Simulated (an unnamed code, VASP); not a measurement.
**Cs4Au: VASP beside the unnamed code**

```
Cs Au
1.0
    -4.69485    4.69485    4.69485
     4.69485   -4.69485    4.69485
     4.69485    4.69485   -4.69485
Cs Au
4 1
Cartesian
  2.3474 2.3474 -2.3474
  -2.3474 2.3474 2.3474
  2.3474 -2.3474 2.3474
  2.3474 2.3474 2.3474
  0.0000 0.0000 0.0000
```

Alike in both runs: task single point; functional PBE; k mesh 6 × 6 × 6; occupations gaussian, width 0.1 eV; no spin polarisation.

```csv
,VASP,unnamed code
version,VASP 6.6.1,unnamed code
potentials or method,"VASP PAW PBE potentials, release 64 (Cs_sv, Au)","scalar-relativistic, plane waves, PAW"
plane-wave cutoff (eV),520,420
valence electrons in the cell,47,55
```

```tsv
	VASP	unnamed code	unnamed code less VASP
gap on the k mesh at the Fermi level (eV)	none	none	-
pressure (GPa)	-0.2	-0.2	+0.01
```

A gap of «none» marks a metal or a gap that the smearing closes. VASP's potentials hold 47 valence electrons a cell and the unnamed code's 55, so a difference there can come from the potentials and not from the codes.

Spin-orbit coupling is off throughout.

How long it took:

|  | VASP | unnamed code |
| --- | --- | --- |
| wall time | not given | 19 s |
| run on | 1 core | 1 thread |
| processor | virtual AMD Turin | Arm Neoverse V1 |
| launch command | `mpirun -np 1 vasp_std > vasp.out` | `dft run input.yaml --threads 1 --pin off --max-ram 2048MiB --backend cpu --events-out ev --progress --plain --runs-dir out` |

Each time is that of a single run on a shared host, so it is rough. A time includes anything else that the run computed. The unnamed code was a development build.
